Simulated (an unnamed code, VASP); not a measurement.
MgSe in VASP and in the unnamed code

```
Mg Se
1.0
     4.34811    0.00000    0.00000
    -2.17406    3.76557    0.00000
     0.00000    0.00000    6.81672
Mg Se
2 2
Cartesian
  2.1741 1.2552 3.3969
  0.0000 2.5104 6.8052
  2.1741 1.2552 5.9761
  0.0000 2.5104 2.5678
```

Change from the starting cell: equal xx and yy strain of +3 %, crystal datasets.

Alike in both runs: task electric field gradients; functional PBE; k mesh 7 × 7 × 4; occupations fermi-dirac, width 0.01 eV; no spin polarisation.

|  | VASP | unnamed code |
| --- | --- | --- |
| version | VASP 6.6.1 | unnamed code |
| potentials or method | VASP PAW PBE potentials, release 64 (Mg, Se), cutoff 520 eV | all-electron PAW with datasets made for the crystal, scalar-relativistic |

|  | VASP | unnamed code | unnamed code less VASP |
| --- | --- | --- | --- |
| gap on the k mesh at the Fermi level (eV) | 2.36 | 2.37 | +0.005 |
| pressure (GPa) | -1.5 | -1.4 | +0.06 |
| traceless stress, the component that is largest in VASP (GPa) | 1.44 | 1.43 | -0.012 |
| rms of the force components (eV/Å) | 0.100 | 0.101 | +0.0003 |
| size of Vzz on the site where it differs most (V/Å²) | 13.8 | 13.5 | -0.30 |

Atom by atom the forces differ by 0.000 eV/Å (rms over components). The unnamed code ran all-electron here, and VASP with PAW potentials.

How long it took:

- unnamed code: 8.8 s of wall time on 1 thread of an Intel Xeon Platinum 8488C (Sapphire Rapids), started by `dft run input.yaml --threads 1 --pin off --max-ram 6144MiB --backend cpu --events-out ev --progress --plain --runs-dir out`.

Each time is that of a single run on a shared host, so it is rough. A time includes anything else that the run computed. The unnamed code was a development build. These times show the scale of the cost.
